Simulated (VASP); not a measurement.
Crystal: Cr.

```
Cr
1.0
     1.14705   -2.46703    0.00000
     1.14705    2.46703    0.00000
     0.00000    0.00000    4.06431
Cr
2
Direct
  0.12947 0.87053 0.75000
  0.87053 0.12947 0.25000
```

- Program: VASP 6.6.1
- Task: relaxation of cell and atoms
- Functional: PBEsol
- Potentials or basis: VASP PAW PBE potentials, release 64 (Cr_pv)
- Cutoff: 600 eV
- k mesh: 20 × 20 × 10
- Occupations: gaussian, width 0.1 eV
- Spin: no spin polarisation

At the start: pressure -2.3 GPa; volume 11.50 Å³/atom.

Problem. How do energy, volume and symmetry change on relaxing?

Solution. Over 23 steps the energy falls by 11.1 meV/atom and the volume is 11.39 Å³/atom (-1.0 %); space group Cmcm (No. 63, to 0.05 Å).

Step by step:
```tsv
step	energy change (eV)	largest force (eV/Å)	pressure (GPa)	volume (Å³)
1	0.0000	0.1605	-2.35	23.00
2	-0.0063	0.1645	4.04	22.44
3	-0.0072	0.1625	2.31	22.59
4	-0.0155	0.1431	0.95	22.69
5	-0.0188	0.1119	-0.57	22.83
6	-0.0189	0.1182	-0.39	22.81
7	-0.0205	0.0858	0.23	22.75
8	-0.0212	0.0266	1.36	22.65
9	-0.0219	0.0025	0.64	22.73
10	-0.0220	0.0147	0.18	22.76
11	-0.0220	0.0122	0.35	22.76
12	-0.0221	0.0068	0.02	22.77
13	-0.0221	0.0013	-0.07	22.79
14	-0.0221	0.0099	-0.57	22.82
15	-0.0221	0.0013	-0.17	22.80
16	-0.0222	0.0023	-0.05	22.79
17	-0.0222	0.0047	0.14	22.77
18	-0.0222	0.0044	0.06	22.77
19	-0.0222	0.0056	0.04	22.77
20	-0.0222	0.0052	0.10	22.77
21	-0.0222	0.0041	-0.15	22.78
22	-0.0222	0.0043	-0.05	22.78
23	-0.0222	0.0043	0.00	22.78
```

Final structure:
```
Cr
1.0
     1.13386   -2.40308    0.00000
     1.13386    2.40308    0.00000
     0.00000    0.00000    4.17988
Cr
2
Direct
  0.13988 0.86012 0.75000
  0.86012 0.13988 0.25000
```

Caveat: the PAW data sets were made with another functional, which shifts forces and pressure a little; the run has no spin polarisation.

The PBEsol cell relaxation behind this (2 atoms in its input) took 49 min (wall time) on one MPI rank of Intel Xeon Platinum 8375C (Ice Lake). The command was `mpirun -np 1 vasp_std > vasp.out`. The host was shared with other jobs, which can slow a run.
